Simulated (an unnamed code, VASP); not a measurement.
# Two plane-wave programs on Rb3P2

```xyz
5
Lattice="2.6864 1.5510 10.1942 -2.6864 1.5510 10.1942 0.0000 -3.1019 10.1942" Properties=species:S:1:pos:R:3 pbc="T T T"
Rb    0.0000    0.0000    0.0000
Rb    0.0000    0.0000    7.3603
Rb    0.0000    0.0000   23.2222
P     0.0000    0.0000   10.5971
P     0.0000    0.0000   19.9854
```

Alike in both runs: functional PBE; k mesh 6 × 6 × 6; occupations gaussian, width 0.1 eV; no spin polarisation.

The unnamed code relaxed the structure, and its values are those at the end. VASP's run is a single point on that final structure, the one shown.

|  | VASP | unnamed code |
| --- | --- | --- |
| version | VASP 6.6.1 | unnamed code |
| potentials or method | VASP PAW PBE potentials, release 64 (Rb_sv, P) | scalar-relativistic, plane waves, PAW |
| plane-wave cutoff (eV) | 520 | 420 |
| valence electrons in the cell | 37 | 37 |

VASP gave:

- gap on the k mesh at the Fermi level (eV): none
- pressure (GPa): 0.2

Task: Which values does the unnamed code return?

Result: gap on the k mesh at the Fermi level (eV): none; pressure (GPa): 0.1.

A gap of «none» marks a metal or a gap that the smearing closes.

How long it took:

|  | unnamed code | VASP |
| --- | --- | --- |
| wall time | 224 s | not given |
| run on | 1 thread | 1 core |
| processor | Intel Xeon Platinum 8488C (Sapphire Rapids) | AMD EPYC 9R45 (Zen 5) |
| launch command | `dft run input.yaml --threads 1 --pin off --max-ram 2560MiB --backend cpu --events-out ev --progress --plain --runs-dir out` | `mpirun -np 1 vasp_std > vasp.out` |

Each run was timed once on a shared host, so it is rough. The unnamed code's time covers its whole relaxation, of 28 steps. The unnamed code was a development build. These times show the scale of the cost.
